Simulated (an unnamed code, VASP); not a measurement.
**Se in VASP and in the unnamed code**

```
Se
1.0
     4.36620    0.00000    0.00000
    -2.18310    3.78124    0.00000
     0.00000    0.00000    4.95360
Se
3
Direct
  0.22540 0.00000 0.33333
  0.00000 0.22540 0.66667
  0.77460 0.77460 0.00000
```

Alike in both runs: task single point; functional PBE; k mesh 1 × 1 × 1; occupations fermi-dirac, width 0.01 eV; no spin polarisation.

|  | VASP | unnamed code |
| --- | --- | --- |
| version | VASP 6.6.1 | unnamed code |
| potentials or method | VASP PAW PBE potentials, release 64 (Se), cutoff 500 eV | plane waves, PAW |
| valence electrons in the cell | 18 | 48 |

```tsv
	VASP	unnamed code	unnamed code less VASP
gap on the k mesh at the Fermi level (eV)	2.25	2.24	-0.003
```

The functional is the same, so the differences come from potentials, cutoffs and numerics. VASP's potentials hold 18 valence electrons a cell and the unnamed code's 48, so a difference there can come from the potentials and not from the codes.

The k mesh is coarse, so the values compare programs but aren't converged.
